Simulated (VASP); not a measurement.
Set up this calculation in VASP 6.6.1, as the native input.

| Property | Result |
| --- | --- |
| Task | single point |
| Functional | PBEsol |
| Potentials or basis | VASP PAW PBE potentials, release 64 (Ti_sv, Te) |
| Cutoff | 500 eV |
| k mesh | 10 × 10 × 10 |
| Occupations | fermi-dirac, width 0.03 eV |
| Spin | no spin polarisation |
| Dipole correction | no |
| Further INCAR settings | ALGO = Normal; EDIFF = 1e-06; NBANDS = 16 |

The structure of TiTe (zincblende type) lies in POSCAR:

```
TiTe
1.0
    0.0000000000      3.1251196783      3.1251196783
    3.1251196783      0.0000000000      3.1251196783
    3.1251196783      3.1251196783      0.0000000000
Ti Te
1 1
Direct
    0.0000000000      0.0000000000      0.0000000000
    0.2500000000      0.2500000000      0.2500000000
```

The input as run:

INCAR

```
PREC = Accurate
ENCUT = 500
EDIFF = 1E-6
ISMEAR = -1
SIGMA = 0.03
LREAL = F
LASPH = T
NELM = 120
ALGO = Normal
ISIF = 2
LWAVE = F
LCHARG = T
GGA = PS
LELF = T
LVHAR = T
NBANDS = 16
GGA_COMPAT = F
```

KPOINTS

```
regular mesh
0
Gamma
  10 10 10
```

Potentials or basis: VASP PAW PBE potentials, release 64 (Ti_sv, Te).

The run is started by

```console
$ cat potpaw_PBE.64/Ti_sv/POTCAR potpaw_PBE.64/Te/POTCAR > POTCAR
$ mpirun -np 1 vasp_std > vasp.out
```

It gave:

```
Pressure               : -2.3 GPa
Band gap on the k mesh : zero (bands 9 and 10 overlap by 0.21 eV)
```

Caveat: the PAW data sets were made with another functional, which shifts forces and pressure a little; spin-orbit coupling is left out, which moves the levels of the heavy elements.

Run time: 30 s on 1 thread of Intel Xeon 8481C (shared host), peak memory 0.2 GiB.
